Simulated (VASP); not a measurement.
# ScS4 (Im-3m) in VASP: relaxation of cell and atoms with PBE

Aim: the relaxation of cell and atoms of ScS4 with PBE.

Program: VASP 6.6.1. These are calculated values, not measurements. Logs are shortened: lines on timing, memory, paths and dates and some standing lists are left out, and cuts for length are marked.

## (1) The cell of the first run

The structure is cubic, space group Im-3m (No. 229). The conventional cell has a = 6.106 Å, b = 6.106 Å, c = 6.106 Å, α = 90.00°, β = 90.00°, γ = 90.00°. Sc (site symmetry m-3m) has 8 S at 2.64 Å within 3.5 Å. S (site symmetry -3m) has 2 Sc at 2.64 Å and 6 S at 3.05 Å within 3.5 Å.

The cell was generated, and may not be a known phase.

## (2) Relaxation of cell and atoms, PBE

The input, INCAR:

```
ALGO = Normal
EDIFF = 1E-7
EDIFFG = -0.08
ENCUT = 500
GGA = PE
GGA_COMPAT = False
IBRION = 2
ISIF = 3
ISMEAR = 0
LASPH = True
LCHARG = False
LREAL = False
LWAVE = False
NELM = 120
NELMIN = 4
NSW = 36
PREC = Accurate
SIGMA = 0.2
```

The input, KPOINTS:

```
k-points
0
Gamma
  4 4 4
```

The input, POSCAR:

```
ScS4
1.0
   -3.0528390000      3.0528390000      3.0528390000
    3.0528390000     -3.0528390000      3.0528390000
    3.0528390000      3.0528390000     -3.0528390000
Sc S
1 4
Direct
    0.0000000000      0.0000000000      0.0000000000
    0.0000000000      0.0000000000      0.5000000000
    0.5000000000      0.0000000000      0.0000000000
    0.0000000000      0.5000000000      0.0000000000
    0.5000000000      0.5000000000      0.5000000000
```

Potentials or basis: VASP PAW PBE potentials, release 64 (Sc_sv, S).

Started as:

```bash
cat potpaw_PBE.64/Sc_sv/POTCAR potpaw_PBE.64/S/POTCAR > POTCAR
mpirun -np 1 vasp_std > vasp.out
```

OUTCAR:

```text
EDIFF = 1E-7
   EDIFFG = -0.08
   ENCUT = 500
   GGA = PE
   IBRION = 2
   ISIF = 3
   ISMEAR = 0
   LASPH = True
   LREAL = False
   NELM = 120
   NELMIN = 4
   NSW = 36
   PREC = Accurate

 ion  position               nearest neighbor table
   1  0.000  0.000  0.000-   2 2.64   3 2.64   4 2.64   5 2.64   2 2.64   4 2.64   3 2.64   5 2.64

   2  0.000  0.000  0.500-   1 2.64   1 2.64
   3  0.500  0.000  0.000-   1 2.64   1 2.64
   4  0.000  0.500  0.000-   1 2.64   1 2.64
   5  0.500  0.500  0.500-   1 2.64   1 2.64

  LATTYP: Found a body centered cubic cell.
 ALAT       =     6.1056780000

  Lattice vectors:

 A1 = (  -3.0528390000,   3.0528390000,   3.0528390000)
 A2 = (   3.0528390000,  -3.0528390000,   3.0528390000)
 A3 = (   3.0528390000,   3.0528390000,  -3.0528390000)

Analysis of symmetry for initial positions (statically):
=====================================================================
 Subroutine PRICEL returns:
 Original cell was already a primitive cell.

 Routine SETGRP: Setting up the symmetry group for a
 body centered cubic supercell.

 Subroutine GETGRP returns: Found 48 space group operations
 (whereof 48 operations were pure point group operations)
 out of a pool of 48 trial point group operations.

The static configuration has the point symmetry O_h .

Analysis of symmetry for dynamics (positions and initial velocities):
=====================================================================
 Subroutine PRICEL returns:
 Original cell was already a primitive cell.

 Routine SETGRP: Setting up the symmetry group for a
 body centered cubic supercell.

 Subroutine GETGRP returns: Found 48 space group operations
 (whereof 48 operations were pure point group operations)
 out of a pool of 48 trial point group operations.

The dynamic configuration has the point symmetry O_h .

 Subroutine INISYM returns: Found 48 space group operations
 (whereof 48 operations are pure point group operations),
 and found     1 'primitive' translations

----------------------------------------------------------------------------------------

                                     Primitive cell

  volume of cell :     113.8077

  direct lattice vectors                    reciprocal lattice vectors
    -3.052839000  3.052839000  3.052839000     0.000000000  0.163781975  0.163781975
     3.052839000 -3.052839000  3.052839000     0.163781975  0.000000000  0.163781975
     3.052839000  3.052839000 -3.052839000     0.163781975  0.163781975  0.000000000

  length of vectors
     5.287672255  5.287672255  5.287672255     0.231622690  0.231622690  0.231622690

  position of ions in fractional coordinates (direct lattice)
     0.000000000  0.000000000  0.000000000
     0.000000000  0.000000000  0.500000000
     0.500000000  0.000000000  0.000000000
     0.000000000  0.500000000  0.000000000
     0.500000000  0.500000000  0.500000000

  ion indices of the primitive-cell ions
   primitive index   ion index
                 1           1
                 2           2
                 3           3
                 4           4
                 5           5

----------------------------------------------------------------------------------------

 KPOINTS: k-points

Automatic generation of k-mesh.
 Grid dimensions read from file:
 generate k-points for:    4    4    4

 Generating k-lattice:

  Cartesian coordinates                     Fractional coordinates (reciprocal lattice)
     0.000000000  0.040945494  0.040945494     0.250000000  0.000000000  0.000000000
     0.040945494  0.000000000  0.040945494     0.000000000  0.250000000  0.000000000
     0.040945494  0.040945494  0.000000000     0.000000000  0.000000000  0.250000000

  Length of vectors
     0.057905672  0.057905672  0.057905672

  Shift w.r.t. Gamma in fractional coordinates (k-lattice)
     0.000000000  0.000000000  0.000000000

 Subroutine IBZKPT returns following result:
 ===========================================

 Found      8 irreducible k-points:

 Following reciprocal coordinates:
            Coordinates               Weight
  0.000000  0.000000  0.000000      1.000000
  0.250000  0.000000  0.000000     12.000000
  0.500000  0.000000  0.000000      6.000000
  0.250000  0.250000  0.000000     24.000000
  0.250000  0.250000  0.250000      2.000000
 -0.250000  0.250000  0.250000      6.000000
  0.500000  0.500000  0.250000     12.000000
  0.500000  0.500000  0.500000      1.000000
   k-points           NKPTS =      8   k-points in BZ     NKDIM =      8   number of bands    NBANDS=     21
   number of dos      NEDOS =    301   number of ions     NIONS =      5
   total plane-waves  NPLWV =  64000
   dimension x,y,z NGX =    40 NGY =   40 NGZ =   40
   dimension x,y,z NGXF=    80 NGYF=   80 NGZF=   80
   ions per type =               1   4
   NGX,Y,Z   is equivalent  to a cutoff of  12.58, 12.58, 12.58 a.u.
   NGXF,Y,Z  is equivalent  to a cutoff of  25.15, 25.15, 25.15 a.u.
 SYSTEM =  unknown system
   PREC   = accura    normal or accurate (medium, high low for compatibility)
   ISTART =      0    job   : 0-new  1-cont  2-samecut
   ICHARG =      2    charge: 1-file 2-atom 10-const
   ISPIN  =      1    spin polarized calculation?
   LNONCOLLINEAR =      F non collinear calculations
   LSORBIT =      F    spin-orbit coupling
   LASPH  =      T    aspherical Exc in radial PAW
   ENCUT  =  500.0 eV  36.75 Ry    6.06 a.u.   9.64  9.64  9.64*2*pi/ulx,y,z
   NELM   =    120;   NELMIN=  4; NELMDL= -5     # of ELM steps
   EDIFF  = 0.1E-06   stopping-criterion for ELM
   LREAL  =      F    real-space projection
   EDIFFG = -.8E-01   stopping-criterion for IOM
   NSW    =     36    number of steps for IOM
   IBRION =      2    ionic relax: 0-MD 1-quasi-New 2-CG
   NFREE  =      1    steps in history (QN), initial steepest desc. (CG)
   ISIF   =      3    stress and relaxation
   ISYM   =      2    0-nonsym 1-usesym 2-fastsym
   POTIM  = 0.5000    time-step for ionic-motion
   TEBEG  =    0.0;   TEEND  =   0.0 temperature during run
   PSTRESS=    0.0 pullay stress
   NELECT =      35.0000    total number of electrons
   NUPDOWN=      -1.0000    fix difference up-down
   EMIN   =  10.00;   EMAX   =-10.00  energy-range for DOS
   EFERMI =   0.00;   METHOD = LEGACY
   ISMEAR =     0;   SIGMA  =   0.20  broadening in eV -4-tet -1-fermi 0-gaus
   EFERMI_NEDOS =   21; number of points for ismear=-14 and -15
   IALGO  =     38    algorithm
   IMIX   =      4    mixing-type and parameters
     AMIX     =   0.40;   BMIX     =  1.00
     AMIX_MAG =   1.60;   BMIX_MAG =  1.00
  volume/ion in A,a.u.               =      22.76       153.60
  Fermi-wavevector in a.u.,A,eV,Ry     =   1.105029  2.088202 16.613921  1.221089
  Thomas-Fermi vector in A             =   2.241510
   LORBIT       =      0    0 simple, 1 ext, 2 COOP (PROOUT), +10 PAW based schemes
   GGA     = PE    functional components
   LHFCALC =     F    Hartree Fock is set to
   AEXX    =    0.0000 exact exchange contribution
   IVDW    =     0    specifies the selected vdW correction
   LEPSILON=     F    determine dielectric tensor
   LRPA    =     F    only Hartree local field effects (RPA)
 conjugate gradient relaxation of ions
 non-spin polarized calculation
 Gauss-broadening in eV      SIGMA  =   0.20
  energy-cutoff  :      500.00
  volume of cell :      113.81
 maximum number of plane-waves:      2916
 NGX is ok and might be reduce to    40

--------------------------------------- Ionic step        1  -------------------------------------------

 number of electron      35.0000003 magnetization

 Free energy of the ion-electron system (eV)
  ---------------------------------------------------
  ext. energy  EPLUGINS =         0.00000000
  ---------------------------------------------------
  free energy    TOTEN  =       -23.61385050 eV

  energy without entropy =      -23.52733750  energy(sigma->0) =      -23.57059400

 E-fermi :   3.0419     XC(G=0):  -9.2600

 val. band max:        3.0363629648   @ k =   0.2500   0.2500   0.0000
 cond. band min:       3.2008178412   @ k =   0.5000   0.5000   0.2500
 fundamental gap:      0.1644548764
 Fermi energy:         3.0418671536

 k-point     1 :       0.0000    0.0000    0.0000
  band No.  band energies     occupation
      1     -46.3463      2.00000
      2     -24.9730      2.00000
      3     -24.9730      2.00000
      4     -24.9730      2.00000
      5     -10.4861      2.00000
      6      -8.2853      2.00000
[... 13 lines left out ...]
     20       4.4462      0.00000
     21       4.8989      0.00000
[... 227 lines left out ...]
 POSITION                                       TOTAL-FORCE (eV/Angst)
 -----------------------------------------------------------------------------------
      0.00000      5.89956      0.00000        -0.000000     -0.000000      0.000000
      1.47489      1.47489     -1.47489         0.000000      0.000000      0.000000
      4.42467      1.47489      1.47489         0.000000      0.000000      0.000000
      1.47489     -1.47489      1.47489         0.000000      0.000000     -0.000000
      1.47489      1.47489      1.47489         0.000000     -0.000000     -0.000000
 -----------------------------------------------------------------------------------
    total drift:                               -0.000000     -0.000000      0.000000

  FREE ENERGIE OF THE ION-ELECTRON SYSTEM (eV)
  ---------------------------------------------------
  free  energy   TOTEN  =       -23.7659591626 eV

  energy  without entropy=      -23.6842179095  energy(sigma->0) =      -23.72508854

--------------------------------------- Ionic step        3  -------------------------------------------

 number of electron      34.9999995 magnetization

 Free energy of the ion-electron system (eV)
  ---------------------------------------------------
  ext. energy  EPLUGINS =         0.00000000
  ---------------------------------------------------
  free energy    TOTEN  =       -23.77159409 eV

  energy without entropy =      -23.68945855  energy(sigma->0) =      -23.73052632

 E-fermi :   3.9446     XC(G=0):  -9.6502

 val. band max:        3.9301191472   @ k =   0.5000   0.5000   0.2500
 cond. band min:       3.9452198574   @ k =   0.2500   0.2500   0.0000
 fundamental gap:      0.0151007102
 Fermi energy:         3.9446401455

 k-point     1 :       0.0000    0.0000    0.0000
  band No.  band energies     occupation
      1     -45.1508      2.00000
      2     -23.8277      2.00000
      3     -23.8277      2.00000
      4     -23.8277      2.00000
      5     -10.1340      2.00000
      6      -7.5629      2.00000
[... 13 lines left out ...]
     20       5.1671      0.00000
     21       6.0657      0.00000
[... 188 lines left out ...]
 POSITION                                       TOTAL-FORCE (eV/Angst)
 -----------------------------------------------------------------------------------
      0.00000     -0.00000      0.00000         0.000000     -0.000000      0.000000
      1.48261      1.48261     -1.48261        -0.000000     -0.000000     -0.000000
     -1.48261      1.48261      1.48261        -0.000000      0.000000     -0.000000
      1.48261     -1.48261      1.48261         0.000000     -0.000000     -0.000000
      1.48261      1.48261      1.48261         0.000000     -0.000000      0.000000
 -----------------------------------------------------------------------------------
    total drift:                                0.000000     -0.000000      0.000000

  FREE ENERGIE OF THE ION-ELECTRON SYSTEM (eV)
  ---------------------------------------------------
  free  energy   TOTEN  =       -23.7715940935 eV

  energy  without entropy=      -23.6894585511  energy(sigma->0) =      -23.73052632

 reached required accuracy - stopping structural energy minimisation
```

It took 74 s on 1 thread of Intel Xeon 8481C, shared host; peak memory 0.25 GiB.

Results:

| Item | Value |
| --- | --- |
| Free energy | -23.7716 eV |
| Relaxed volume | 20.86 Å³/atom |
| Relaxed cell | a = 5.136 Å, b = 5.136 Å, c = 5.136 Å, α = 109.47°, β = 109.47°, γ = 109.47° |
| Space group after relaxing (to 0.1 Å) | Im-3m (No. 229) |
| Energy gained by relaxing | 31.5 meV/atom |
| Ionic steps | 3 |
| Pressure after relaxing | 0.0 GPa |
| Band gap on the k mesh | zero (an odd number of electrons rules out a gap without spin polarisation) |

The path:
```csv
step,energy change (eV),largest force (eV/Å),pressure (GPa),volume (Å³)
1,0.0000,0.0000,-4.93,113.81
2,-0.1521,0.0000,1.12,102.67
3,-0.1577,0.0000,0.01,104.29
```

Final structure:
```yaml
crystal:
  lattice:
    - [-2.96521, 2.96521, 2.96521]
    - [2.96521, -2.96521, 2.96521]
    - [2.96521, 2.96521, -2.96521]
  atoms:
    - { symbol: Sc, position: [0.00000, 0.00000, 0.00000] }
    - { symbol: S, position: [0.00000, 0.00000, 0.50000] }
    - { symbol: S, position: [0.50000, 0.00000, 0.00000] }
    - { symbol: S, position: [0.00000, 0.50000, 0.00000] }
    - { symbol: S, position: [0.50000, 0.50000, 0.50000] }
```

Caveat: the k points lie up to 0.37 Å⁻¹ apart in the final cell, too coarse for converged energies and pressures of a metal; an odd number of electrons without spin polarisation forces a metal; a magnetic or distorted state may lie lower.
